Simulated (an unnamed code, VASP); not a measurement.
## AlFe2 in VASP and in the unnamed code

```
Al Fe
1.0
     4.18934    0.00000    0.00000
    -2.09467    3.62807    0.00000
     0.00000    0.00000    2.58579
Al Fe
1 2
Direct
  0.00000 0.00000 0.00000
  0.33333 0.66667 0.50000
  0.66667 0.33333 0.50000
```

Alike in both runs: task single point; functional LDA; k mesh 7 × 7 × 9; collinear spin.

|  | VASP | unnamed code |
| --- | --- | --- |
| version | VASP 6.6.1 | unnamed code |
| potentials or method | VASP PAW LDA potentials, release 64 (Al, Fe), cutoff 520 eV | all-electron (LAPW or listed datasets) |
| occupations | methfessel-paxton of order 1, width 0.1 eV | cold |

The unnamed code gave:

| Quantity | Value |
| --- | --- |
| net moment per atom (μB) | 1.48 |
| size of the moment on the site where the two differ most (μB) | 2.26 |

Problem. What did VASP give for the same quantities?

Solution. net moment per atom (μB): 1.46; size of the moment on the site where the two differ most (μB): 2.19.

LDA's correlation is that of Perdew and Zunger in VASP and of Perdew and Wang (1992) in the unnamed code. Site moments also hang on the region over which each program counts them. The unnamed code ran all-electron here, and VASP with PAW potentials. The unnamed code's warnings: stability check not made.
